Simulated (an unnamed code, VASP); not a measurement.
**Cd in VASP and in the unnamed code**

Contents of INCAR:

```
SYSTEM = Cd
PREC = Accurate
ENCUT = 630
EDIFF = 1E-6
ISMEAR = 0
SIGMA = 0.15
LREAL = .False.
LASPH = .True.
NELM = 120
ALGO = Normal
ISIF = 2
LWAVE = .False.
LCHARG = .False.
GGA = PS
NBANDS = 27
GGA_COMPAT = .False.
```

Contents of KPOINTS:

```
regular mesh
0
Gamma
  18 18 8
  0 0 0
```

POSCAR

```
Cd
1.0
    2.8895063328      0.0000000000      0.0000000000
   -1.4447531664      2.5023858886      0.0000000000
    0.0000000000      0.0000000000      5.6176500000
Cd
2
Direct
    0.3333333333      0.6666666667      0.2500000000
    0.6666666667      0.3333333333      0.7500000000
```

Input for the unnamed code:

```yaml
crystal:
  lattice:
    - [2.8895063328, 0.0, 0.0]
    - [-1.4447531664, 2.5023858886, 0.0]
    - [0.0, 0.0, 5.61765]
  atoms:
    - { symbol: Cd, position: [0.3333333333, 0.6666666667, 0.25] }
    - { symbol: Cd, position: [0.6666666667, 0.3333333333, 0.75] }
basis:
  ecutwfc: 420
kpoints:
  mp_grid: { grid: [18, 18, 8] }
hamiltonian:
  xc: pbesol
scf:
  occupations: { method: gaussian, width: 0.15 }
output:
  forces: true
  stress: true
  eigenvalues: true
```

Change from the starting cell: strain -0.0300 x Voigt [1, 1, 0, 0, 0, 0], atoms carried along.

Alike in both runs: task single point; functional PBEsol; k mesh 18 × 18 × 8; occupations gaussian, width 0.15 eV; no spin polarisation.

|  | VASP | unnamed code |
| --- | --- | --- |
| version | VASP 6.6.1 | unnamed code |
| potentials or method | VASP PAW PBE potentials, release 64 (Cd_sv_GW) | scalar-relativistic, plane waves, PAW |
| plane-wave cutoff (eV) | 630 | 420 |
| valence electrons in the cell | 40 | 40 |

|  | VASP | unnamed code | unnamed code less VASP |
| --- | --- | --- | --- |
| gap on the k mesh at the Fermi level (eV) | none | none | - |
| pressure (GPa) | 2.7 | 3.0 | +0.29 |
| traceless stress, the component that is largest in VASP (GPa) | -1.87 | -1.87 | -0.001 |

VASP's potentials were made for PBE, not for PBEsol. A gap of «none» marks a metal or a gap that the smearing closes.

Time and hardware:

|  | VASP | unnamed code |
| --- | --- | --- |
| wall time | not given | 7.7 s |
| run on | 1 core | 1 thread |
| processor | Intel Xeon Platinum 8488C (Sapphire Rapids) | Arm Neoverse V1 |
| launch command | `mpirun -np 1 vasp_std > vasp.out` | `dft run input.yaml --threads 1 --pin off --max-ram 2560MiB --backend cpu --events-out ev --progress --plain --runs-dir out` |

Each time is that of a single run on a shared host, so it is rough. A run may also have computed things that aren't shown. The unnamed code was a development build. These times show the scale of the cost.
